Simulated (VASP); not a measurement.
**YN: single point with PBE**

YN:

```
Y N
1.0
     0.00000    2.63372    2.63372
     2.59422    0.00000    2.63372
     2.59422    2.63372    0.00000
Y N
1 1
Direct
  0.00000 0.00000 0.00000
  0.25000 0.25000 0.25000
```

This cell differs from its parent crystal: uniaxial x strain -1.5%.

* Program: VASP 6.6.1
* Task: single point
* Functional: PBE
* Potentials or basis: VASP PAW PBE potentials, release 64 (Y_sv, N)
* Cutoff: 600 eV
* k mesh: 4 × 4 × 4
* Occupations: gaussian, width 0.01 eV
* Spin: no spin polarisation

The pressure is 2.0 GPa. The band gap on the k mesh is 2.07 eV, indirect (least direct gap 2.17 eV).

Stress tensor (GPa, compression positive):
```
2.34 0.00 0.00
0.00 1.90 0.00
0.00 0.00 1.90
```

Levels at points of the mesh, in eV from the valence-band top:
| k point | band 6 | band 7 | band 8 | band 9 | band 10 | band 11 |
| --- | --- | --- | --- | --- | --- | --- |
| (0.00, 0.00, 0.00) | -1.64 | -1.64 | -1.61 | 2.07 | 5.40 | 5.56 |
| (0.50, 0.00, 0.00) | -1.57 | -1.15 | -1.09 | 4.33 | 5.78 | 5.79 |
| (0.50, 0.50, 0.00) | -2.69 | -0.06 | -0.04 | 2.27 | 5.17 | 7.06 |
| (0.00, 0.50, 0.50) | -2.68 | -0.07 | -0.07 | 2.34 | 5.22 | 7.05 |

Wall time 7.3 s on 1 thread of Intel(R) Xeon(R) 6975P-C (Granite Rapids) (shared host), peak memory 0.18 GiB.

Caveat: the k points lie up to 0.52 Å⁻¹ apart; the cell differs from its parent crystal (uniaxial x strain -1.5%). A k mesh can miss the band edges.
